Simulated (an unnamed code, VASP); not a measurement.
Cd7W in VASP and in the unnamed code

```xyz
8
Lattice="0.0000 4.8561 4.8561 4.8561 0.0000 4.8561 4.8561 4.8561 0.0000" Properties=species:S:1:pos:R:3 pbc="T T T"
Cd    0.0000    2.4281    2.4281
Cd    4.8561    2.4281    2.4281
Cd    2.4281    0.0000    2.4281
Cd    2.4281    4.8561    2.4281
Cd    2.4281    2.4281    0.0000
Cd    2.4281    2.4281    4.8561
Cd    0.0000    0.0000    0.0000
W     4.8561    4.8561    4.8561
```

Alike in both runs: task relaxation of cell and atoms; functional PBE; k mesh 4 × 4 × 4; occupations gaussian, width 0.1 eV; no spin polarisation.

|  | VASP | unnamed code |
| --- | --- | --- |
| version | VASP 6.6.1 | unnamed code |
| potentials or method | VASP PAW PBE potentials, release 64 (Cd, W_sv), cutoff 600 eV | scalar-relativistic, plane waves, PAW |
| valence electrons in the cell | 98 | 154 |

VASP gave:

| Item | Value |
| --- | --- |
| gap on the k mesh at the Fermi level, each at its own relaxed structure (eV) | none |
| relaxed volume (Å³/atom) | 20.75 |
| relaxed length of the cell vector where the two differ most in proportion (Å) | 6.169 |

Q: Which values does the unnamed code return?

A: gap on the k mesh at the Fermi level, each at its own relaxed structure (eV): none; relaxed volume (Å³/atom): 20.61; relaxed length of the cell vector where the two differ most in proportion (Å): 6.155.

A gap of «none» marks a metal or a gap that the smearing closes. VASP's potentials hold 98 valence electrons a cell and the unnamed code's 154, so a difference there can come from the potentials and not from the codes.

Neither program's run includes spin-orbit coupling. Noted on VASP's run: the volume moved by over 15 %.

How long it took:

- unnamed code: 16 s of wall time on 1 thread of an AMD EPYC 9R45 (Zen 5), started by `dft run input.yaml --threads 1 --pin off --max-ram 2560MiB --backend cpu --events-out ev --progress --plain --runs-dir out`.

Each run was timed once on a shared host, so it is rough. The unnamed code's time covers its whole relaxation, of 6 steps. The unnamed code was a development build. These times show the scale of the cost.
